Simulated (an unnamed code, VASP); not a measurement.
**One calculation of BN, two programs**

The input POSCAR:

```
BN
1.0
    3.0955931061      0.0000000000      0.0000000000
    0.0000000000      3.0955931061      0.0000000000
    0.0000000000      0.0000000000      3.9115510716
B N
2 2
Direct
    0.0000000000      0.5000000000      0.2351000000
    0.5000000000      0.0000000000      0.7649000000
    0.0000000000      0.0000000000      0.0000000000
    0.5000000000      0.5000000000      0.0000000000
```

The input INCAR.step1:

```
SYSTEM = BN
  ALGO = Normal
  EDIFF = 1E-4
  ENCUT = 600
  GGA = PE
  ISMEAR = 0
  LASPH = .TRUE.
  LCHARG = .FALSE.
  LREAL = .FALSE.
  LWAVE = .TRUE.
  NELM = 80
  PREC = Accurate
  SIGMA = 0.1
```

The input INCAR.step2:

```
SYSTEM = BN
  ALGO = Normal
  EDIFF = 1E-6
  EDIFFG = -0.04
  ENCUT = 600
  IBRION = 2
  ISIF = 3
  ISMEAR = 0
  ISTART = 1
  LASPH = .TRUE.
  LCHARG = .FALSE.
  LMIXTAU = .TRUE.
  LREAL = .FALSE.
  LWAVE = .FALSE.
  METAGGA = R2SCAN
  NELM = 80
  NSW = 90
  PREC = Accurate
  SIGMA = 0.1
```

The input KPOINTS:

```
k-points
0
G
  6 6 4
  0 0 0
```

Input for the unnamed code:

```yaml
crystal:
  lattice:
    - [3.0955931061, 0.0, 0.0]
    - [0.0, 3.0955931061, 0.0]
    - [0.0, 0.0, 3.9115510716]
  atoms:
    - { symbol: B, position: [0.0, 0.5, 0.2351] }
    - { symbol: B, position: [0.5, 0.0, 0.7649] }
    - { symbol: "N", position: [0.0, 0.0, 0.0] }
    - { symbol: "N", position: [0.5, 0.5, 0.0] }
basis:
  ecutwfc: 500
kpoints:
  mp_grid: { grid: [6, 6, 4] }
hamiltonian:
  xc: r2scan
scf:
  occupations: { method: gaussian, width: 0.1 }
  lower_state_search: "off"
output:
  forces: true
  stress: true
  eigenvalues: true
relax:
  adjacent_minimum: "off"
  f_tol: 0.04
  max_steps: 70
  cell: { stress_tol: 0.4 }
```

Alike in both runs: task relaxation of cell and atoms; functional r2SCAN; k mesh 6 × 6 × 4; occupations gaussian, width 0.1 eV; no spin polarisation.

|  | VASP | unnamed code |
| --- | --- | --- |
| version | VASP 6.6.1 | unnamed code |
| potentials or method | VASP PAW PBE potentials, release 64 (B, N) | scalar-relativistic, plane waves, PAW |
| plane-wave cutoff (eV) | 600 | 500 |
| valence electrons in the cell | 16 | 16 |

The unnamed code gave:

```
gap on the k mesh at the Fermi level, each at its own relaxed structure (eV)  : none
relaxed volume (Å³/atom)                                                      : 9.34
relaxed length of the cell vector where the two differ most in proportion (Å) : 3.632
```

Q: Which values does VASP return?

A: gap on the k mesh at the Fermi level, each at its own relaxed structure (eV): none; relaxed volume (Å³/atom): 9.52; relaxed length of the cell vector where the two differ most in proportion (Å): 3.697.

VASP's potentials were made for PBE, not for r2SCAN. A gap of «none» marks a metal or a gap that the smearing closes.

The k mesh is coarse, so the values compare programs but aren't converged.

Time and hardware:

|  | unnamed code | VASP |
| --- | --- | --- |
| wall time | 26 s | not given |
| run on | 1 thread | 1 core |
| processor | Arm Neoverse V2 | Intel Xeon 6975P-C (Granite Rapids) |
| launch command | `dft run input.yaml --threads 1 --pin off --max-ram 3072MiB --backend cpu --events-out ev --progress --plain --runs-dir out` | `mpirun -np 1 vasp_std > vasp.out` |

Each run was timed once on a host shared with other jobs, which can slow it. The unnamed code's time covers its whole relaxation, of 9 steps. The unnamed code was a development build.
